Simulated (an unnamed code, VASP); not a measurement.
# Two plane-wave programs on HgTe

The input INCAR:

```
  PREC = Accurate
  ENCUT = 520
  EDIFF = 1E-6
  ISMEAR = 0
  SIGMA = 0.15
  LREAL = False
  LASPH = True
  NELM = 80
  ALGO = Normal
  ISIF = 2
  LWAVE = False
  LCHARG = False
  GGA = PS
  NBANDS = 16
```

Contents of KPOINTS:

```
regular mesh
0
Gamma
  18 18 18
```

POSCAR

```
HgTe
1.0
   -3.0456030000      3.0456030000      1.6841628000
    3.0456030000     -3.0456030000      1.6841628000
    3.0456030000      3.0456030000     -1.6841628000
Hg Te
1 1
Direct
    0.2500000000      0.7500000000      0.5000000000
    0.0000000000      0.0000000000      0.0000000000
```

Input for the unnamed code:

```yaml
crystal:
  lattice:
    - [-3.045603, 3.045603, 1.6841628]
    - [3.045603, -3.045603, 1.6841628]
    - [3.045603, 3.045603, -1.6841628]
  atoms:
    - { symbol: Hg, position: [0.25, 0.75, 0.5] }
    - { symbol: Te, position: [0.0, 0.0, 0.0] }
basis:
  ecutwfc: 420
kpoints:
  mp_grid: { grid: [18, 18, 18] }
hamiltonian:
  xc: pbesol
scf:
  occupations: { method: gaussian, width: 0.15 }
output:
  forces: true
  stress: true
  eigenvalues: true
```

Change from the starting cell: strain +0.000 along x and y, +0.080 along z, atoms carried along.

Alike in both runs: task single point; functional PBEsol; k mesh 18 × 18 × 18; occupations gaussian, width 0.15 eV; no spin polarisation.

|  | VASP | unnamed code |
| --- | --- | --- |
| version | VASP 6.6.1 | unnamed code |
| potentials or method | VASP PAW PBE potentials, release 64 (Hg, Te) | scalar-relativistic, plane waves, PAW |
| plane-wave cutoff (eV) | 520 | 420 |
| valence electrons in the cell | 18 | 36 |

|  | VASP | unnamed code | unnamed code less VASP |
| --- | --- | --- | --- |
| gap on the k mesh at the Fermi level (eV) | none | none | - |
| pressure (GPa) | -5.7 | -5.8 | -0.06 |
| traceless stress, the component that is largest in VASP (GPa) | -0.05 | -0.01 | +0.040 |

VASP's potentials were made for PBE, not for PBEsol. A gap of «none» marks a metal or a gap that the smearing closes. VASP's potentials hold 18 valence electrons a cell and the unnamed code's 36, so a difference there can come from the potentials and not from the codes.

Spin-orbit coupling is off throughout.

Time and hardware:

- unnamed code: 42 s of wall time on 1 thread of an AMD EPYC 7R32 (Zen 2), started by `dft run input.yaml --threads 1 --pin off --max-ram 2560MiB --backend cpu --events-out ev --progress --plain --runs-dir out`.

Each run was timed once on a shared host, so it is rough. A run may also have computed things that aren't shown. The unnamed code was a development build. These times show the scale of the cost.
